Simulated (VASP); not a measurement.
**TiO2: single point with PBE+D3(BJ)**

TiO2, a slab with vacuum:

```xyz
3
Lattice="3.1260 0.0000 0.0000 -1.5630 2.7072 0.0000 0.0000 0.0000 32.0000" Properties=species:S:1:pos:R:3 pbc="T T T"
Ti    0.0000    0.0000   16.0000
O     0.0000    1.8048   16.9690
O     1.5630    0.9024   15.0310
```

| Quantity | Value |
| --- | --- |
| Program | VASP 6.6.1 |
| Task | single point |
| Functional | PBE |
| Dispersion | D3(BJ) |
| Potentials or basis | VASP PAW PBE potentials, release 64 (Ti_sv, O) |
| Cutoff | 520 eV |
| k mesh | 9 × 9 × 1 |
| Occupations | gaussian, width 0.02 eV |
| Spin | no spin polarisation |
| Dipole correction | yes |
| Further INCAR settings | ALGO = Normal; EDIFF = 1e-06; NBANDS = 19; NELMDL = -8 |

```json
{"Largest force": "0.950 eV/Å", "Band gap on the k mesh": "2.33 eV (least direct gap 2.57 eV)", "Dispersion energy per atom": "-0.122 eV"}
```

Forces on the atoms (eV/Å):
```
Ti   0.000  0.000  0.000
O    0.000  0.000 -0.950
O    0.000  0.000  0.950
```

Levels at points of the mesh, in eV from the valence-band top:
```
           k point  band 8  band 9  band 10  band 11  band 12  band 13  band 14  band 15  band 16  band 17
(0.00, 0.00, 0.00)   -3.34   -3.18    -0.48    -0.23    -0.23     2.33     2.33     3.79     6.05     6.05
```

Wall time 2.1 min on 1 thread of Intel Xeon 8481C (shared host), peak memory 0.36 GiB.
